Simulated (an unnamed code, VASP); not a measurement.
One calculation of GaP, two programs

```xyz
2
Lattice="0.0000 2.7252 2.7252 2.7252 0.0000 2.7252 2.7252 2.7252 0.0000" Properties=species:S:1:pos:R:3 pbc="T T T"
Ga    0.0000    0.0000    0.0000
P     1.3826    1.3626    1.3626
```

Alike in both runs: task single point; functional LDA; k mesh 6 × 6 × 6; no spin polarisation.

```csv
,VASP,unnamed code
version,VASP 6.6.1,unnamed code
potentials or method,"VASP PAW LDA potentials, release 64 (Ga_d, P), cutoff 520 eV","plane waves, PAW"
occupations,"gaussian, width 0.01 eV",fixed
valence electrons in the cell,18,18
```

```csv
,VASP,unnamed code,unnamed code less VASP
rms of the force components (eV/Å),0.112,0.112,0.0000
```

LDA's correlation is that of Perdew and Zunger in VASP and of Perdew and Wang (1992) in the unnamed code. Atom by atom the forces differ by 0.000 eV/Å (rms over components).
